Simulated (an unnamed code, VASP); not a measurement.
## P: VASP beside the unnamed code

```xyz
8
Lattice="4.9539 0.0000 0.0000 0.0000 5.1708 0.0000 0.0000 0.0000 5.0939" Properties=species:S:1:pos:R:3 pbc="T T T"
P     3.7160    4.0220    0.1409
P     1.2380    1.4367    2.4061
P     1.2390    3.7341    4.9530
P     3.7149    1.1487    2.6878
P     6.1918    1.4386    5.2290
P    -1.2379    4.0239    2.4118
P     3.7149    1.1468   -0.1351
P     1.2391    3.7322    2.6821
```

Alike in both runs: functional PBE; k mesh 6 × 4 × 4; occupations gaussian, width 0.1 eV; no spin polarisation.

The unnamed code relaxed the structure, and its values are those at the end. VASP's run is a single point on that final structure, the one shown.

|  | VASP | unnamed code |
| --- | --- | --- |
| version | VASP 6.6.1 | unnamed code |
| potentials or method | VASP PAW PBE potentials, release 64 (P) | scalar-relativistic, plane waves, PAW |
| plane-wave cutoff (eV) | 520 | 420 |
| valence electrons in the cell | 40 | 40 |

```tsv
	VASP	unnamed code	unnamed code less VASP
gap on the k mesh at the Fermi level (eV)	none	none	-
pressure (GPa)	-0.2	0.1	+0.25
rms of the force components (eV/Å)	0.025	0.009	-0.0156
```

A gap of «none» marks a metal or a gap that the smearing closes.

Time and hardware:

|  | VASP | unnamed code |
| --- | --- | --- |
| wall time | not given | 253 s |
| run on | 1 core | 1 thread |
| processor | virtual AMD Turin | Arm Neoverse V2 |
| launch command | `mpirun -np 1 vasp_std > vasp.out` | `dft run input.yaml --threads 1 --pin off --max-ram 2560MiB --backend cpu --events-out ev --progress --plain --runs-dir out` |

Each time is that of a single run on a host shared with other jobs, which can slow it. The unnamed code's time covers its whole relaxation, of 30 steps. The unnamed code was a development build. These times show the scale of the cost.
